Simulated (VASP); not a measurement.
**Mg4S3: single point with PBEsol**

The system is Mg4S3.

```
CELL_PARAMETERS angstrom
0.00000 5.20330 5.20330
5.20330 0.00000 5.20330
2.60165 2.60165 0.00000
ATOMIC_POSITIONS crystal
Mg 0.00000 0.00000 0.00000
Mg 0.00000 0.50000 0.00000
Mg 0.50000 0.00000 0.00000
Mg 0.50000 0.50000 0.00000
S 0.25000 0.75000 0.50000
S 0.75000 0.25000 0.50000
S 0.75000 0.75000 0.50000
```

```
Program                : VASP 6.6.1
Task                   : single point
Functional             : PBEsol
Potentials or basis    : VASP PAW PBE potentials, release 64 (Mg, S)
Cutoff                 : 520 eV
k mesh                 : 3 × 3 × 3
Occupations            : gaussian, width 0.1 eV
Spin                   : no spin polarisation
Dipole correction      : no
Further INCAR settings : ALGO = Normal; EDIFF = 1e-06; NBANDS = 22
```

```json
{"Pressure": "-2.6 GPa", "Largest force": "0.492 eV/Å", "Band gap on the k mesh": "1.11 eV"}
```

Forces on the atoms (eV/Å):
```
Mg   0.000  0.000  0.255
Mg  -0.348  0.348  0.000
Mg   0.348 -0.348  0.000
Mg   0.000  0.000 -0.255
S    0.000  0.000  0.000
S    0.000  0.000  0.000
S    0.000  0.000  0.000
```

Stress tensor (GPa, compression positive):
```
-2.63  0.93  0.00
 0.93 -2.63  0.00
 0.00  0.00 -2.46
```

Levels at points of the mesh, in eV from the valence-band top:
```tsv
k point	band 9	band 10	band 11	band 12	band 13	band 14	band 15	band 16	band 17	band 18
(0.00, 0.00, 0.00)	-2.63	-2.37	-2.31	-2.30	-2.23	1.14	2.07	2.78	2.86	4.14
```

Wall time 30 s on 1 thread of Intel Xeon 8481C (shared host), peak memory 0.28 GiB.

Caveat: the k points lie up to 0.57 Å⁻¹ apart; the PAW data sets were made with another functional, which shifts forces and pressure a little. A k mesh can miss the band edges.
